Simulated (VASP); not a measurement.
# MoSeS (m.b) in VASP: single point with PBEsol+D3(BJ)

Aim: the single point of MoSeS (m.b) with PBEsol+D3(BJ).

All numbers are computed with VASP 6.6.1; they aren't measurements. Logs are shortened: lines on timing, memory, paths and dates and some standing lists are left out, and cuts for length are marked.

**1. The cell of the first run**

The cell holds a slab with vacuum, 3 atoms: a = 3.150 Å, b = 3.150 Å, c = 24.540 Å, α = 90.00°, β = 90.00°, γ = 120.00°.

**2. Single point, PBEsol+D3(BJ)**

INCAR

```
PREC     = Accurate       # precision mode
ENCUT    = 400            # plane-wave cutoff, eV
EDIFF    = 1E-6           # SCF threshold, eV
ISMEAR   = 0              # smearing method
SIGMA    = 0.04           # smearing width, eV
LREAL    = False          # projectors in reciprocal space
LASPH    = True           # aspherical terms in the spheres
NELM     = 120            # most SCF steps
ALGO     = Normal         # electronic algorithm
ISIF     = 2              # what is computed and relaxed
LWAVE    = False          # write WAVECAR
LCHARG   = False          # write CHGCAR
LDIPOL   = True         
IDIPOL   = 3            
DIPOL    = 0.5 0.5 0.618
GGA      = PS             # functional
IVDW     = 12             # dispersion correction
NBANDS   = 20             # bands
GGA_COMPAT= False        
NELMDL   = -8
```

KPOINTS

```
regular mesh
0
Gamma
  12 12 1
```

POSCAR

```
MoSeS
1.0
    3.1496213798      0.0000000000      0.0000000000
   -1.5748106899      2.7276521272      0.0000000000
    0.0000000000      0.0000000000     24.5400000000
S Mo Se
1 1 1
Direct
    0.0000000000      0.0000000000      0.5535424565
    0.3333333333      0.6666666667      0.6160411828
    0.0000000000      0.0000000000      0.6859054358
```

Potentials or basis: VASP PAW PBE potentials, release 64 (S, Mo_sv, Se).

The run is started by

```sh
> cat potpaw_PBE.64/S/POTCAR potpaw_PBE.64/Mo_sv/POTCAR potpaw_PBE.64/Se/POTCAR > POTCAR
> mpirun -np 1 vasp_std > vasp.out
```

OUTCAR:

```text
PREC = Accurate
   ENCUT = 400
   EDIFF = 1E-6
   ISMEAR = 0
   LREAL = False
   LASPH = True
   NELM = 120
   ISIF = 2
   GGA = PS
   IVDW = 12
   NELMDL = -8
 IVDW          = 12

 ion  position               nearest neighbor table
   1  0.000  0.000  0.554-   2 2.38   2 2.38   2 2.38
   2  0.333  0.667  0.616-   1 2.38   1 2.38   1 2.38   3 2.50   3 2.50   3 2.50
   3  0.000  0.000  0.686-   2 2.50   2 2.50   2 2.50

  LATTYP: Found a hexagonal cell.
 ALAT       =     3.1496213798
 C/A-ratio  =     7.7914126940

  Lattice vectors:

 A1 = (   3.1496213798,   0.0000000000,   0.0000000000)
 A2 = (  -1.5748106899,   2.7276521272,   0.0000000000)
 A3 = (   0.0000000000,   0.0000000000,  24.5400000000)

Analysis of symmetry for initial positions (statically):
=====================================================================
 Subroutine PRICEL returns:
 Original cell was already a primitive cell.

 Routine SETGRP: Setting up the symmetry group for a
 hexagonal supercell.

 Subroutine GETGRP returns: Found  6 space group operations
 (whereof  6 operations were pure point group operations)
 out of a pool of 24 trial point group operations.

The static configuration has the point symmetry C_3v.

Analysis of symmetry for dynamics (positions and initial velocities):
=====================================================================
 Subroutine PRICEL returns:
 Original cell was already a primitive cell.

 Routine SETGRP: Setting up the symmetry group for a
 hexagonal supercell.

 Subroutine GETGRP returns: Found  6 space group operations
 (whereof  6 operations were pure point group operations)
 out of a pool of 24 trial point group operations.

The dynamic configuration has the point symmetry C_3v.

 Subroutine INISYM returns: Found  6 space group operations
 (whereof  6 operations are pure point group operations),
 and found     1 'primitive' translations

----------------------------------------------------------------------------------------

                                     Primitive cell

  volume of cell :     210.8249

  direct lattice vectors                    reciprocal lattice vectors
     3.149621380  0.000000000  0.000000000     0.317498480  0.183307833  0.000000000
    -1.574810690  2.727652127  0.000000000     0.000000000  0.366615666  0.000000000
     0.000000000  0.000000000 24.540000000     0.000000000  0.000000000  0.040749796

  length of vectors
     3.149621380  3.149621380 24.540000000     0.366615666  0.366615666  0.040749796

  position of ions in fractional coordinates (direct lattice)
     0.000000000  0.000000000  0.553542456
     0.333333333  0.666666667  0.616041183
     0.000000000  0.000000000  0.685905436

  ion indices of the primitive-cell ions
   primitive index   ion index
                 1           1
                 2           2
                 3           3

----------------------------------------------------------------------------------------

 KPOINTS: regular mesh

Automatic generation of k-mesh.
 Grid dimensions read from file:
 generate k-points for:   12   12    1

 Generating k-lattice:

  Cartesian coordinates                     Fractional coordinates (reciprocal lattice)
     0.026458207  0.015275653  0.000000000     0.083333333  0.000000000  0.000000000
     0.000000000  0.030551305  0.000000000     0.000000000  0.083333333  0.000000000
     0.000000000  0.000000000  0.040749796     0.000000000  0.000000000  1.000000000

  Length of vectors
     0.030551305  0.030551305  0.040749796

  Shift w.r.t. Gamma in fractional coordinates (k-lattice)
     0.000000000  0.000000000  0.000000000

 Subroutine IBZKPT returns following result:
 ===========================================

 Found     19 irreducible k-points:

 Following reciprocal coordinates:
            Coordinates               Weight
  0.000000  0.000000  0.000000      1.000000
  0.083333 -0.000000  0.000000      6.000000
  0.166667 -0.000000  0.000000      6.000000
  0.250000 -0.000000  0.000000      6.000000
  0.333333  0.000000  0.000000      6.000000
  0.416667 -0.000000  0.000000      6.000000
[... 11 lines left out ...]
  0.333333  0.250000  0.000000     12.000000
  0.333333  0.333333  0.000000      2.000000
   k-points           NKPTS =     19   k-points in BZ     NKDIM =     19   number of bands    NBANDS=     20
   number of dos      NEDOS =    301   number of ions     NIONS =      3
   total plane-waves  NPLWV =  92160
   dimension x,y,z NGX =    24 NGY =   24 NGZ =  160
   dimension x,y,z NGXF=    48 NGYF=   48 NGZF=  320
   ions per type =               1   1   1
   NGX,Y,Z   is equivalent  to a cutoff of  12.67, 12.67, 10.84 a.u.
   NGXF,Y,Z  is equivalent  to a cutoff of  25.34, 25.34, 21.68 a.u.
 SYSTEM =  unknown system
   PREC   = accura    normal or accurate (medium, high low for compatibility)
   ISTART =      0    job   : 0-new  1-cont  2-samecut
   ICHARG =      2    charge: 1-file 2-atom 10-const
   ISPIN  =      1    spin polarized calculation?
   LNONCOLLINEAR =      F non collinear calculations
   LSORBIT =      F    spin-orbit coupling
   LASPH  =      T    aspherical Exc in radial PAW
   ENCUT  =  400.0 eV  29.40 Ry    5.42 a.u.   5.14  5.14 40.02*2*pi/ulx,y,z
   NELM   =    120;   NELMIN=  2; NELMDL= -8     # of ELM steps
   EDIFF  = 0.1E-05   stopping-criterion for ELM
   LREAL  =      F    real-space projection
   EDIFFG = 0.1E-04   stopping-criterion for IOM
   NSW    =      0    number of steps for IOM
   IBRION =     -1    ionic relax: 0-MD 1-quasi-New 2-CG
   NFREE  =      0    steps in history (QN), initial steepest desc. (CG)
   ISIF   =      2    stress and relaxation
   ISYM   =      2    0-nonsym 1-usesym 2-fastsym
   POTIM  = 0.5000    time-step for ionic-motion
   TEBEG  =    0.0;   TEEND  =   0.0 temperature during run
   PSTRESS=    0.0 pullay stress
   NELECT =      26.0000    total number of electrons
   NUPDOWN=      -1.0000    fix difference up-down
   EMIN   =  10.00;   EMAX   =-10.00  energy-range for DOS
   EFERMI =   0.00;   METHOD = LEGACY
   ISMEAR =     0;   SIGMA  =   0.04  broadening in eV -4-tet -1-fermi 0-gaus
   EFERMI_NEDOS =   21; number of points for ismear=-14 and -15
   IALGO  =     38    algorithm
   IMIX   =      4    mixing-type and parameters
     AMIX     =   0.40;   BMIX     =  1.00
     AMIX_MAG =   1.60;   BMIX_MAG =  1.00
  volume/ion in A,a.u.               =      70.27       474.24
  Fermi-wavevector in a.u.,A,eV,Ry     =   0.814877  1.539894  9.034599  0.664024
  Thomas-Fermi vector in A             =   1.924863
   LORBIT       =      0    0 simple, 1 ext, 2 COOP (PROOUT), +10 PAW based schemes
   GGA     = PS    functional components
   LHFCALC =     F    Hartree Fock is set to
   AEXX    =    0.0000 exact exchange contribution
   IVDW    =    12    specifies the selected vdW correction
   LEPSILON=     F    determine dielectric tensor
   LRPA    =     F    only Hartree local field effects (RPA)
 non-spin polarized calculation
 Gauss-broadening in eV      SIGMA  =   0.04
  energy-cutoff  :      400.00
  volume of cell :      210.82
 maximum number of plane-waves:      3855
 NGX is ok and might be reduce to    24
   NGX = 11   NGY = 11   NGZ = 81

 dipolmoment           0.000000      0.000000      0.000017 electrons x Angstroem

 number of electron      26.0000001 magnetization

 dipolmoment           0.000000      0.000000     -0.034243 electrons x Angstroem

 Free energy of the ion-electron system (eV)
  ---------------------------------------------------
  ext. energy  EPLUGINS =         0.00000000
  ---------------------------------------------------
  free energy    TOTEN  =       -22.45213654 eV

  energy without entropy =      -22.45213654  energy(sigma->0) =      -22.45213654

 E-fermi :  -2.1972     XC(G=0):  -3.2923

 val. band max:       -2.3939875297   @ k =   0.3333   0.3333   0.0000
 cond. band min:      -0.7079528012   @ k =   0.1667   0.1667   0.0000
 fundamental gap:      1.6860347285
 Fermi energy:        -2.1972473455

 k-point     1 :       0.0000    0.0000    0.0000
  band No.  band energies     occupation
      1     -63.0037      2.00000
      2     -37.2626      2.00000
      3     -36.9531      2.00000
      4     -36.9531      2.00000
      5     -16.9539      2.00000
      6     -15.5726      2.00000
[... 12 lines left out ...]
     19       3.2253      0.00000
     20       3.2421      0.00000

 k-point     2 :       0.0833   -0.0000    0.0000
  band No.  band energies     occupation
      1     -63.0008      2.00000
      2     -37.2568      2.00000
      3     -36.9820      2.00000
      4     -36.9597      2.00000
      5     -16.8421      2.00000
      6     -15.5157      2.00000
[... 12 lines left out ...]
     19       3.3670      0.00000
     20       3.4148      0.00000

 k-point     3 :       0.1667   -0.0000    0.0000
  band No.  band energies     occupation
      1     -62.9928      2.00000
      2     -37.2406      2.00000
      3     -37.0606      2.00000
      4     -36.9774      2.00000
      5     -16.5215      2.00000
      6     -15.3535      2.00000
[... 12 lines left out ...]
     19       3.7830      0.00000
     20       3.8336      0.00000

 k-point     4 :       0.2500   -0.0000    0.0000
  band No.  band energies     occupation
      1     -62.9818      2.00000
      2     -37.2186      2.00000
      3     -37.1665      2.00000
      4     -37.0018      2.00000
      5     -16.0380      2.00000
      6     -15.1127      2.00000
[... 12 lines left out ...]
     19       4.4128      0.00000
     20       4.4880      0.00000

 k-point     5 :       0.3333    0.0000    0.0000
  band No.  band energies     occupation
      1     -62.9708      2.00000
      2     -37.2707      2.00000
      3     -37.1963      2.00000
      4     -37.0259      2.00000
      5     -15.4799      2.00000
      6     -14.8418      2.00000
[... 12 lines left out ...]
     19       5.0507      0.00000
     20       5.3375      0.00000

 k-point     6 :       0.4167   -0.0000    0.0000
  band No.  band energies     occupation
      1     -62.9627      2.00000
      2     -37.3457      2.00000
      3     -37.1800      2.00000
      4     -37.0435      2.00000
      5     -15.0028      2.00000
      6     -14.6114      2.00000
[... 12 lines left out ...]
     19       5.0732      0.00000
     20       5.3350      0.00000

 k-point     7 :       0.5000   -0.0000    0.0000
  band No.  band energies     occupation
      1     -62.9597      2.00000
      2     -37.3730      2.00000
      3     -37.1741      2.00000
      4     -37.0500      2.00000
      5     -14.8123      2.00000
      6     -14.5120      2.00000
[... 12 lines left out ...]
     19       5.3022      0.00000
     20       5.6153      0.00000
[... 162 lines left out ...]
 k-point    15 :       0.3333    0.1667    0.0000
  band No.  band energies     occupation
      1     -62.9597      2.00000
      2     -37.3206      2.00000
      3     -37.1741      2.00000
      4     -37.1047      2.00000
      5     -14.8394      2.00000
      6     -14.5071      2.00000
[... 12 lines left out ...]
     19       5.7704      0.00000
     20       6.3555      0.00000

 k-point    16 :       0.4167    0.1667    0.0000
  band No.  band energies     occupation
      1     -62.9572      2.00000
      2     -37.3387      2.00000
      3     -37.1689      2.00000
      4     -37.1161      2.00000
      5     -14.6749      2.00000
      6     -14.4115      2.00000
[... 12 lines left out ...]
     19       6.2953      0.00000
     20       6.8402      0.00000

 k-point    17 :       0.2500    0.2500    0.0000
  band No.  band energies     occupation
      1     -62.9597      2.00000
      2     -37.2958      2.00000
      3     -37.1740      2.00000
      4     -37.1304      2.00000
      5     -14.8486      2.00000
      6     -14.5050      2.00000
[... 12 lines left out ...]
     19       5.7866      0.00000
     20       6.1433      0.00000

 k-point    18 :       0.3333    0.2500    0.0000
  band No.  band energies     occupation
      1     -62.9557      2.00000
      2     -37.3008      2.00000
      3     -37.1723      2.00000
      4     -37.1659      2.00000
      5     -14.5953      2.00000
      6     -14.3505      2.00000
[... 12 lines left out ...]
     19       5.6452      0.00000
     20       6.7121      0.00000

 k-point    19 :       0.3333    0.3333    0.0000
  band No.  band energies     occupation
      1     -62.9542      2.00000
      2     -37.2688      2.00000
      3     -37.2220      2.00000
      4     -37.1630      2.00000
      5     -14.5073      2.00000
      6     -14.2852      2.00000
[... 12 lines left out ...]
     19       4.7818      0.00000
     20       7.0835      0.00000

------------------------ aborting loop because EDIFF is reached ----------------------------------------

 vacuum level on the upper side and lower side of the slab       (xc-potential included)        -0.360         0.344

 Edisp (eV)   -0.82444

 E8    (eV) :    -0.5521

  FORCE on cell =-STRESS in cart. coord.  units (eV):
  Direction    XX          YY          ZZ          XY          YZ          ZX
  --------------------------------------------------------------------------------------
  -------------------------------------------------------------------------------------
  Total       0.77561     0.77561     0.17100    -0.00000    -0.00000     0.00000
  in kB       5.89432     5.89432     1.29950    -0.00000    -0.00000     0.00000
  external pressure =        4.36 kB  Pullay stress =        0.00 kB

 VOLUME and BASIS-vectors are now :
 -----------------------------------------------------------------------------
  energy-cutoff  :      400.00
  volume of cell :      210.82
      direct lattice vectors                 reciprocal lattice vectors
     3.149621380  0.000000000  0.000000000     0.317498480  0.183307833  0.000000000
    -1.574810690  2.727652127  0.000000000     0.000000000  0.366615666  0.000000000
     0.000000000  0.000000000 24.540000000     0.000000000  0.000000000  0.040749796

 POSITION                                       TOTAL-FORCE (eV/Angst)
 -----------------------------------------------------------------------------------
      0.00000      0.00000     13.58393         0.000000      0.000000     -0.122946
     -0.00000      1.81843     15.11765        -0.000000     -0.000000      0.063847
      0.00000      0.00000     16.83212         0.000000      0.000000      0.059100
 -----------------------------------------------------------------------------------
    total drift:                                0.000000     -0.000000     -0.000120

  FREE ENERGIE OF THE ION-ELECTRON SYSTEM (eV)
  ---------------------------------------------------
  free  energy   TOTEN  =       -23.2765759961 eV

  energy  without entropy=      -23.2765759961  energy(sigma->0) =      -23.27657600

 vacuum level on the upper side and lower side of the slab         2.848         3.569
```

Wall time 55 s (1 thread of Intel Xeon 6975P-C (Granite Rapids), shared host); peak memory 0.29 GiB.

Results:

- Free energy: -23.2766 eV
- Largest force: 0.123 eV/Å
- Band gap on the k mesh: 1.69 eV, indirect (least direct gap 1.90 eV)
- Dispersion energy per atom: -0.275 eV

Forces in eV/Å, atoms in the order of the input:
```
S    0.000  0.000 -0.123
Mo   0.000  0.000  0.064
Se   0.000  0.000  0.059
```

Levels at points of the mesh, in eV from the valence-band top:
```
           k point  band 9  band 10  band 11  band 12  band 13  band 14  band 15  band 16  band 17  band 18
(0.00, 0.00, 0.00)   -2.40    -2.20    -1.04    -1.04    -0.25     3.09     3.09     3.47     3.47     4.82
(0.50, 0.00, 0.00)   -4.09    -2.99    -2.08    -0.69    -0.52     2.44     2.76     3.86     4.46     6.00
```

Caveat: the PAW data sets were made with another functional, which shifts forces and pressure a little.
